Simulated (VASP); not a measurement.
Crystal: Dy2H.

```
Dy H
1.0
    -2.41465    2.41465    2.78611
     2.41465   -2.41465    2.78611
     2.41465    2.41465   -2.78611
Dy H
2 1
Direct
  0.75000 0.25000 0.50000
  0.25000 0.75000 0.50000
  0.50000 0.50000 0.00000
```

The cell was generated, and may not be a known phase.

```yaml
Program: VASP 6.6.1
Task: relaxation of cell and atoms
Functional: PBE
Potentials_or_basis: VASP PAW PBE potentials, release 64 (Dy_3, H), 4f in core
Cutoff: 500 eV
k_mesh: 6 × 6 × 6
Occupations: gaussian, width 0.2 eV
Spin: no spin polarisation
```

At the start: pressure 1.2 GPa; volume 21.66 Å³/atom.

Question: Where does the relaxation end?

Answer: Over 6 steps the energy falls by 148.7 meV/atom and the volume is 21.63 Å³/atom (-0.2 %); space group I4/mmm (No. 139, to 0.1 Å) before, Fm-3m (No. 225, to 0.1 Å).

Step by step:
```tsv
step	energy change (eV)	largest force (eV/Å)	pressure (GPa)	volume (Å³)
1	0.0000	0.0000	1.20	64.98
2	-0.3896	0.0000	-0.79	66.18
3	-0.4306	0.0000	-1.10	66.47
4	-0.4369	0.0000	-1.16	66.57
5	-0.4379	0.0000	-1.18	66.61
6	-0.4460	0.0000	-0.23	64.88
```

Final structure:
```yaml
crystal:
  lattice:
    - [-2.25917, 2.25917, 3.17800]
    - [2.25917, -2.25917, 3.17800]
    - [2.25917, 2.25917, -3.17800]
  atoms:
    - { symbol: Dy, position: [0.75000, 0.25000, 0.50000] }
    - { symbol: Dy, position: [0.25000, 0.75000, 0.50000] }
    - { symbol: H, position: [0.50000, 0.50000, 0.00000] }
```

The PBE cell relaxation behind this (3 atoms in its input) needed 1.8 min of wall time on one MPI rank of Intel Xeon 6975P-C (Granite Rapids). The command was `mpirun -np 1 vasp_std > vasp.out`. The host was shared with other jobs.
